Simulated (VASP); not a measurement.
Write the native input for VASP 6.6.1 that does the following.

```yaml
Task: single point
Functional: b88 exchange, pbe correlation
Potentials_or_basis: VASP PAW PBE potentials, release 64 (Se, Ti_sv)
Cutoff: 500 eV
k_mesh: 9 × 9 × 5
Occupations: fermi-dirac, width 0.05 eV
Spin: no spin polarisation
Dipole_correction: no
Further_INCAR_settings: ALGO = Normal; EDIFF = 1e-06; NBANDS = 19
```

The structure of TiSe2 lies in POSCAR:

```
TiSe2
1.0
    3.4638164804      0.0000000000      0.0000000000
   -1.7319082402      2.9997530661      0.0000000000
    0.0000000000      0.0000000000      5.8814349967
Se Ti
2 1
Direct
    0.6666666667      0.3333333333      0.7448000000
    0.3333333333      0.6666666667      0.2552000000
    0.0000000000      0.0000000000      0.0000000000
```

One way to write it, as run:

INCAR

```
SYSTEM = TiSe2
ALGO     = Normal         ! electronic algorithm
EDIFF    = 1E-6           ! SCF threshold, eV
ENCUT    = 500            ! plane-wave cutoff, eV
GGA      = LIBXC          ! functional
GGA_COMPAT= .False.      
ISIF     = 2              ! what is computed and relaxed
ISMEAR   = -1             ! smearing method
LASPH    = .True.         ! aspherical terms in the spheres
LCHARG   = .False.        ! write CHGCAR
LIBXC1   = GGA_X_B88    
LIBXC2   = GGA_C_PBE    
LREAL    = .False.        ! projectors in reciprocal space
LWAVE    = .False.        ! write WAVECAR
NBANDS   = 19             ! bands
NELM     = 120            ! most SCF steps
PREC     = Accurate       ! precision mode
SIGMA    = 0.05           ! smearing width, eV
```

KPOINTS

```
k-points
0
Gamma
  9 9 5
  0 0 0
```

Potentials or basis: VASP PAW PBE potentials, release 64 (Se, Ti_sv).

Run with:

```console
$ cat potpaw_PBE.64/Se/POTCAR potpaw_PBE.64/Ti_sv/POTCAR > POTCAR
$ mpirun -np 1 vasp_std > vasp.out
```

It gave:

```yaml
Pressure: 7.4 GPa
Largest_force: 0.745 eV/Å
Band_gap_on_the_k_mesh: zero (bands 12 and 13 overlap by 0.67 eV)
```

Caveat: the cell stands under pressure; the PAW data sets were made with another functional, which shifts forces and pressure a little.

Wall time 40 s on 1 thread of AMD EPYC 9R45 (Zen 5), with other jobs on the host, peak memory 0.18 GiB.
